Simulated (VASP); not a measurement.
Write the native input for VASP 6.6.1 that does the following.

```yaml
Task: single point
Functional: PBE
Potentials_or_basis: VASP PAW PBE potentials, release 64 (W_sv, S)
Cutoff: 500 eV
k_mesh: 3 × 2 × 3
Occupations: gaussian, width 0.15 eV
Spin: no spin polarisation
Dipole_correction: no
Further_INCAR_settings: ALGO = Normal; EDIFF = 1e-06; NBANDS = 42
```

The structure of WS3 lies in POSCAR:

```
WS3
1.0
    4.3071615399      0.0000000000      0.0000000000
    0.0000000000      6.0635037628      0.0000000000
    0.0000000000      0.0000000000      4.4747195328
W S
2 6
Direct
    0.0000000000      0.0000000000      0.6933481229
    0.5000000000      0.5000000000      0.3066518771
    0.5000000000      0.0000000000      0.3446194664
    0.0000000000      0.5000000000      0.6553805336
    0.0000000000      0.2500307476      0.2152413328
    0.0000000000      0.7499692524      0.2152413328
    0.5000000000      0.7500307476      0.7847586672
    0.5000000000      0.2499692524      0.7847586672
```

The cell was generated, and may not be a known phase.

One way to write it, as run:

INCAR

```
SYSTEM = WS3
PREC = Accurate
ENCUT = 500
EDIFF = 1E-6
ISMEAR = 0
SIGMA = 0.15
LREAL = .False.
LASPH = .True.
NELM = 120
ALGO = Normal
ISIF = 2
LWAVE = .False.
LCHARG = .True.
GGA = PE
LELF = .True.
LVHAR = .True.
NBANDS = 42
GGA_COMPAT = .False.
```

KPOINTS

```
regular mesh
0
Gamma
  3 2 3
  0 0 0
```

Potentials or basis: VASP PAW PBE potentials, release 64 (W_sv, S).

Run with:

```sh
$ cat potpaw_PBE.64/W_sv/POTCAR potpaw_PBE.64/S/POTCAR > POTCAR
$ mpirun -np 1 vasp_std > vasp.out
```

Results of the run:

- Pressure: -0.2 GPa
- Largest force: 0.086 eV/Å
- Band gap on the k mesh: zero (bands 32 and 33 overlap by 0.97 eV)

Caveat: the k points lie up to 0.52 Å⁻¹ apart, too coarse for converged energies and pressures of a metal; spin-orbit coupling is left out, which moves the levels of the heavy elements.

Wall time 34 s on 1 thread of Intel Xeon 8481C (shared host), peak memory 0.23 GiB.
